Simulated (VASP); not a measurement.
# ZnO in VASP: a series of runs

ZnO is run at these levels: r2SCAN, PBE; tasks: single point.

All numbers are computed with VASP 6.6.1; they aren't measurements. Logs are shortened: lines on timing, memory, paths and dates and some standing lists are left out, and cuts for length are marked.

**1. The cell of the first run**

The cell holds a slab with vacuum, 2 atoms: a = 3.176 Å, b = 3.176 Å, c = 24.600 Å, α = 90.00°, β = 90.00°, γ = 120.00°.

**2. Single point, r2SCAN (strain -2.0%)**

POSCAR reads:

```
ZnO
1.0
    3.1757899241      0.0000000000      0.0000000000
   -1.5878949620      2.7503147513      0.0000000000
    0.0000000000      0.0000000000     24.6000000000
Zn O
1 1
Direct
    0.3333333333      0.6666666667      0.3333333333
    0.6666666667      0.3333333333      0.3333333333
```

INCAR.step1 reads:

```
ALGO     = Normal         # electronic algorithm
DIPOL    = 0.5 0.5 0.333
EDIFF    = 1E-5           # SCF threshold, eV
ENCUT    = 580            # plane-wave cutoff, eV
GGA      = PE             # functional
GGA_COMPAT= F            
IDIPOL   = 3            
ISMEAR   = 0              # smearing method
LASPH    = T              # aspherical terms in the spheres
LCHARG   = F              # write CHGCAR
LDIPOL   = T            
LREAL    = F              # projectors in reciprocal space
LWAVE    = T              # write WAVECAR
NBANDS   = 16             # bands
NELM     = 120            # most SCF steps
NELMDL   = -8           
PREC     = Accurate       # precision mode
SIGMA    = 0.01           # smearing width, eV
```

INCAR.step2 reads:

```
ALGO     = Normal         # electronic algorithm
DIPOL    = 0.5 0.5 0.333
EDIFF    = 1E-6           # SCF threshold, eV
ENCUT    = 580            # plane-wave cutoff, eV
GGA_COMPAT= F            
IDIPOL   = 3            
ISIF     = 2              # what is computed and relaxed
ISMEAR   = 0              # smearing method
ISTART   = 1            
LASPH    = T              # aspherical terms in the spheres
LCHARG   = F              # write CHGCAR
LDIPOL   = T            
LMIXTAU  = T            
LREAL    = F              # projectors in reciprocal space
LWAVE    = F              # write WAVECAR
METAGGA  = R2SCAN         # meta-GGA
NBANDS   = 16             # bands
NELM     = 120            # most SCF steps
PREC     = Accurate       # precision mode
SIGMA    = 0.01           # smearing width, eV
```

KPOINTS reads:

```
k-points
0
Gamma
  12 12 1
```

Potentials or basis: VASP PAW PBE potentials, release 64 (Zn, O).

The run is started by

```
cat potpaw_PBE.64/Zn/POTCAR potpaw_PBE.64/O/POTCAR > POTCAR
cp INCAR.step1 INCAR
mpirun -np 1 vasp_std > vasp.out
cp INCAR.step2 INCAR
mpirun -np 1 vasp_std > vasp.out
```

OUTCAR:

```text
EDIFF = 1E-6
   ENCUT = 580
   ISIF = 2
   ISMEAR = 0
   ISTART = 1
   LASPH = T
   LREAL = F
   METAGGA = R2SCAN
   NELM = 120
   PREC = Accurate

 ion  position               nearest neighbor table
   1  0.333  0.667  0.333-   2 1.83   2 1.83   2 1.83
   2  0.667  0.333  0.333-   1 1.83   1 1.83   1 1.83

  LATTYP: Found a hexagonal cell.
 ALAT       =     3.1757899241
 C/A-ratio  =     7.7461043041

  Lattice vectors:

 A1 = (   3.1757899241,   0.0000000000,   0.0000000000)
 A2 = (  -1.5878949620,   2.7503147513,   0.0000000000)
 A3 = (   0.0000000000,   0.0000000000,  24.6000000000)

Analysis of symmetry for initial positions (statically):
=====================================================================
 Subroutine PRICEL returns:
 Original cell was already a primitive cell.

 Routine SETGRP: Setting up the symmetry group for a
 hexagonal supercell.

 Subroutine GETGRP returns: Found 12 space group operations
 (whereof  6 operations were pure point group operations)
 out of a pool of 24 trial point group operations.

The static configuration has the point symmetry C_3v.
 The point group associated with its full space group is D_3h.

Analysis of symmetry for dynamics (positions and initial velocities):
=====================================================================
 Subroutine PRICEL returns:
 Original cell was already a primitive cell.

 Routine SETGRP: Setting up the symmetry group for a
 hexagonal supercell.

 Subroutine GETGRP returns: Found 12 space group operations
 (whereof  6 operations were pure point group operations)
 out of a pool of 24 trial point group operations.

The dynamic configuration has the point symmetry C_3v.
 The point group associated with its full space group is D_3h.

 Subroutine INISYM returns: Found 12 space group operations
 (whereof  6 operations are pure point group operations),
 and found     1 'primitive' translations

----------------------------------------------------------------------------------------

                                     Primitive cell

  volume of cell :     214.8668

  direct lattice vectors                    reciprocal lattice vectors
     3.175789924  0.000000000  0.000000000     0.314882289  0.181797374  0.000000000
    -1.587894962  2.750314751  0.000000000     0.000000000  0.363594748  0.000000000
     0.000000000  0.000000000 24.600000000     0.000000000  0.000000000  0.040650407

  length of vectors
     3.175789924  3.175789924 24.600000000     0.363594748  0.363594748  0.040650407

  position of ions in fractional coordinates (direct lattice)
     0.333333333  0.666666667  0.333333333
     0.666666667  0.333333333  0.333333333

  ion indices of the primitive-cell ions
   primitive index   ion index
                 1           1
                 2           2

----------------------------------------------------------------------------------------

 KPOINTS: k-points

Automatic generation of k-mesh.
 Grid dimensions read from file:
 generate k-points for:   12   12    1

 Generating k-lattice:

  Cartesian coordinates                     Fractional coordinates (reciprocal lattice)
     0.026240191  0.015149781  0.000000000     0.083333333  0.000000000  0.000000000
     0.000000000  0.030299562  0.000000000     0.000000000  0.083333333  0.000000000
     0.000000000  0.000000000  0.040650407     0.000000000  0.000000000  1.000000000

  Length of vectors
     0.030299562  0.030299562  0.040650407

  Shift w.r.t. Gamma in fractional coordinates (k-lattice)
     0.000000000  0.000000000  0.000000000

 Subroutine IBZKPT returns following result:
 ===========================================

 Found     19 irreducible k-points:

 Following reciprocal coordinates:
            Coordinates               Weight
  0.000000  0.000000  0.000000      1.000000
  0.083333  0.000000  0.000000      6.000000
  0.166667  0.000000  0.000000      6.000000
  0.250000 -0.000000  0.000000      6.000000
  0.333333  0.000000  0.000000      6.000000
  0.416667  0.000000  0.000000      6.000000
[... 11 lines left out ...]
  0.333333  0.250000  0.000000     12.000000
  0.333333  0.333333  0.000000      2.000000
   k-points           NKPTS =     19   k-points in BZ     NKDIM =     19   number of bands    NBANDS=     16
   number of dos      NEDOS =    301   number of ions     NIONS =      2
   total plane-waves  NPLWV = 153664
   dimension x,y,z NGX =    28 NGY =   28 NGZ =  196
   dimension x,y,z NGXF=    56 NGYF=   56 NGZF=  392
   ions per type =               1   1
   NGX,Y,Z   is equivalent  to a cutoff of  14.66, 14.66, 13.25 a.u.
   NGXF,Y,Z  is equivalent  to a cutoff of  29.31, 29.31, 26.49 a.u.
 SYSTEM =  unknown system
   PREC   = accura    normal or accurate (medium, high low for compatibility)
   ISTART =      1    job   : 0-new  1-cont  2-samecut
   ICHARG =      0    charge: 1-file 2-atom 10-const
   ISPIN  =      1    spin polarized calculation?
   LNONCOLLINEAR =      F non collinear calculations
   LSORBIT =      F    spin-orbit coupling
   LASPH  =      T    aspherical Exc in radial PAW
   ENCUT  =  580.0 eV  42.63 Ry    6.53 a.u.   6.24  6.24 48.31*2*pi/ulx,y,z
   NELM   =    120;   NELMIN=  2; NELMDL=  0     # of ELM steps
   EDIFF  = 0.1E-05   stopping-criterion for ELM
   LREAL  =      F    real-space projection
   EDIFFG = 0.1E-04   stopping-criterion for IOM
   NSW    =      0    number of steps for IOM
   IBRION =     -1    ionic relax: 0-MD 1-quasi-New 2-CG
   NFREE  =      0    steps in history (QN), initial steepest desc. (CG)
   ISIF   =      2    stress and relaxation
   ISYM   =      2    0-nonsym 1-usesym 2-fastsym
   POTIM  = 0.5000    time-step for ionic-motion
   TEBEG  =    0.0;   TEEND  =   0.0 temperature during run
   PSTRESS=    0.0 pullay stress
   NELECT =      18.0000    total number of electrons
   NUPDOWN=      -1.0000    fix difference up-down
   EMIN   =  10.00;   EMAX   =-10.00  energy-range for DOS
   EFERMI =   0.00;   METHOD = LEGACY
   ISMEAR =     0;   SIGMA  =   0.01  broadening in eV -4-tet -1-fermi 0-gaus
   EFERMI_NEDOS =   21; number of points for ismear=-14 and -15
   IALGO  =     38    algorithm
   IMIX   =      4    mixing-type and parameters
     AMIX     =   0.40;   BMIX     =  1.00
     AMIX_MAG =   1.60;   BMIX_MAG =  1.00
  volume/ion in A,a.u.               =     107.43       725.00
  Fermi-wavevector in a.u.,A,eV,Ry     =   0.716324  1.353655  6.981414  0.513119
  Thomas-Fermi vector in A             =   1.804715
   LORBIT       =      0    0 simple, 1 ext, 2 COOP (PROOUT), +10 PAW based schemes
   METAGGA = R2SCAN    functional components
   LHFCALC =     F    Hartree Fock is set to
   AEXX    =    0.0000 exact exchange contribution
   IVDW    =     0    specifies the selected vdW correction
   LEPSILON=     F    determine dielectric tensor
   LRPA    =     F    only Hartree local field effects (RPA)
 non-spin polarized calculation
 Gauss-broadening in eV      SIGMA  =   0.01
  energy-cutoff  :      580.00
  volume of cell :      214.87
 maximum number of plane-waves:      6853
 NGX is ok and might be reduce to    28
   NGX = 13   NGY = 13   NGZ = 97

 dipolmoment           0.000000      0.000000     -0.000000 electrons x Angstroem

 number of electron      17.9999995 magnetization

 dipolmoment           0.000000      0.000000      0.000007 electrons x Angstroem

 Free energy of the ion-electron system (eV)
  ---------------------------------------------------
  ext. energy  EPLUGINS =         0.00000000
  ---------------------------------------------------
  free energy    TOTEN  =       -17.43745616 eV

  energy without entropy =      -17.43745616  energy(sigma->0) =      -17.43745616

 E-fermi :  -4.1400     XC(G=0):  -1.6583

 val. band max:       -4.2746419142   @ k =   0.0000   0.0000   0.0000
 cond. band min:      -2.2320385874   @ k =   0.0000   0.0000   0.0000
 fundamental gap:      2.0426033268
 Fermi energy:        -4.1400120204

 k-point     1 :       0.0000    0.0000    0.0000
  band No.  band energies     occupation
      1     -23.5872      2.00000
      2     -11.1881      2.00000
      3     -11.1880      2.00000
      4      -9.3834      2.00000
      5      -9.3320      2.00000
      6      -9.3320      2.00000
[... 8 lines left out ...]
     15       2.2557      0.00000
     16       2.3462      0.00000

 k-point     2 :       0.0833    0.0000    0.0000
  band No.  band energies     occupation
      1     -23.5511      2.00000
      2     -11.2052      2.00000
      3     -11.1315      2.00000
      4      -9.4232      2.00000
      5      -9.3729      2.00000
      6      -9.3355      2.00000
[... 8 lines left out ...]
     15       2.4084      0.00000
     16       2.4633      0.00000

 k-point     3 :       0.1667    0.0000    0.0000
  band No.  band energies     occupation
      1     -23.4511      2.00000
      2     -11.2365      2.00000
      3     -10.9679      2.00000
      4      -9.6174      2.00000
      5      -9.3451      2.00000
      6      -9.3448      2.00000
[... 8 lines left out ...]
     15       2.8150      0.00000
     16       2.8590      0.00000

 k-point     4 :       0.2500   -0.0000    0.0000
  band No.  band energies     occupation
      1     -23.3117      2.00000
      2     -11.2353      2.00000
      3     -10.7172      2.00000
      4      -9.8127      2.00000
      5      -9.3582      2.00000
      6      -9.3061      2.00000
[... 8 lines left out ...]
     15       3.4035      0.00000
     16       3.5830      0.00000
[... 229 lines left out ...]
 k-point    17 :       0.2500    0.2500    0.0000
  band No.  band energies     occupation
      1     -23.0267      2.00000
      2     -10.8887      2.00000
      3     -10.0358      2.00000
      4      -9.9745      2.00000
      5      -9.4493      2.00000
      6      -9.1874      2.00000
[... 8 lines left out ...]
     15       5.4857      0.00000
     16       5.5146      0.00000

 k-point    18 :       0.3333    0.2500    0.0000
  band No.  band energies     occupation
      1     -22.9740      2.00000
      2     -10.7164      2.00000
      3     -10.0597      2.00000
      4      -9.7455      2.00000
      5      -9.4745      2.00000
      6      -9.0467      2.00000
[... 8 lines left out ...]
     15       6.1918      0.00000
     16       6.3551      0.00000

 k-point    19 :       0.3333    0.3333    0.0000
  band No.  band energies     occupation
      1     -22.9552      2.00000
      2     -10.6253      2.00000
      3     -10.0602      2.00000
      4      -9.6424      2.00000
      5      -9.4929      2.00000
      6      -8.7174      2.00000
[... 8 lines left out ...]
     15       7.1022      0.00000
     16       7.3407      0.00000

------------------------ aborting loop because EDIFF is reached ----------------------------------------

 vacuum level on the upper side and lower side of the slab       (xc-potential included)         0.003         0.004

  FORCE on cell =-STRESS in cart. coord.  units (eV):
  Direction    XX          YY          ZZ          XY          YZ          ZX
  --------------------------------------------------------------------------------------
  -------------------------------------------------------------------------------------
  Total        2.2974754      2.2974754     -0.0663591      0.0000000      0.0000000     -0.0000000
  in kB       17.1313736     17.1313736     -0.4948138      0.0000000      0.0000000     -0.0000000
  external PRESSURE =      11.2559778 kB  Pullay stress =       0.0000000 kB

 VOLUME and BASIS-vectors are now :
 -----------------------------------------------------------------------------
  energy-cutoff  :      580.00
  volume of cell :      214.87
      direct lattice vectors                 reciprocal lattice vectors
     3.175789924  0.000000000  0.000000000     0.314882289  0.181797374  0.000000000
    -1.587894962  2.750314751  0.000000000     0.000000000  0.363594748  0.000000000
     0.000000000  0.000000000 24.600000000     0.000000000  0.000000000  0.040650407

 POSITION                                       TOTAL-FORCE (eV/Angst)
 -----------------------------------------------------------------------------------
     -0.00000      1.83354      8.20000        -0.000000      0.000000      0.000000
      1.58789      0.91677      8.20000         0.000000     -0.000000      0.000000
 -----------------------------------------------------------------------------------
    total drift:                               -0.000004      0.000002      0.001665

  FREE ENERGIE OF THE ION-ELECTRON SYSTEM (eV)
  ---------------------------------------------------
  free  energy   TOTEN  =       -17.4374561551 eV

  energy  without entropy=      -17.4374561551  energy(sigma->0) =      -17.43745616

 vacuum level on the upper side and lower side of the slab         0.676         0.677
```

It took 9.9 min on 1 thread of Intel Xeon 8481C, shared host; peak memory 0.45 GiB.

Results:

```
Free energy            : -17.4375 eV
Band gap on the k mesh : 2.04 eV
```

Levels at points of the mesh, in eV from the valence-band top:
```csv
k point,band 6,band 7,band 8,band 9,band 10,band 11,band 12,band 13
"(0.00, 0.00, 0.00)",-5.06,-3.36,0.00,0.00,2.04,4.55,4.99,5.44
"(0.50, 0.00, 0.00)",-4.91,-4.02,-2.21,-1.37,6.51,6.82,8.24,9.48
```

Caveat: the cell differs from its parent crystal (strain -2.0%); the PAW data sets were made with another functional, which shifts forces and pressure a little.

**3. Single point, PBE (strain -2.0%)**

INCAR reads:

```
PREC = Accurate ; ENCUT = 520
EDIFF = 1E-6 ; ISMEAR = -1
SIGMA = 0.02 ; LREAL = F
LASPH = T ; NELM = 120
ALGO = Normal ; ISIF = 2
LWAVE = F ; LCHARG = F
LDIPOL = T ; IDIPOL = 3
DIPOL = 0.5 0.5 0.333 ; GGA = PE
NBANDS = 16 ; GGA_COMPAT = F
NELMDL = -8
```

KPOINTS reads:

```
regular mesh
0
Gamma
  12 12 1
```

POSCAR is that of step 2.

Potentials or basis: VASP PAW PBE potentials, release 64 (Zn, O).

The run is started by

```
cat potpaw_PBE.64/Zn/POTCAR potpaw_PBE.64/O/POTCAR > POTCAR
mpirun -np 1 vasp_std > vasp.out
```

Wall time 1.9 min (1 thread of AMD EPYC (Zen 4), shared host); peak memory 0.32 GiB.

It converged, with:

- Free energy: -8.3702 eV
- Band gap on the k mesh: 1.65 eV

Levels at points of the mesh, in eV from the valence-band top:
| k point | band 5 | band 6 | band 7 | band 8 | band 9 | band 10 | band 11 | band 12 | band 13 | band 14 |
| --- | --- | --- | --- | --- | --- | --- | --- | --- | --- | --- |
| (0.00, 0.00, 0.00) | -4.97 | -4.97 | -3.21 | 0.00 | 0.00 | 1.65 | 4.11 | 4.74 | 5.13 | 5.22 |
| (0.50, 0.00, 0.00) | -5.02 | -4.83 | -3.98 | -2.16 | -1.26 | 6.06 | 6.29 | 7.77 | 8.98 | 9.62 |

Caveat: the cell differs from its parent crystal (strain -2.0%).

[end of part 1 of 2]
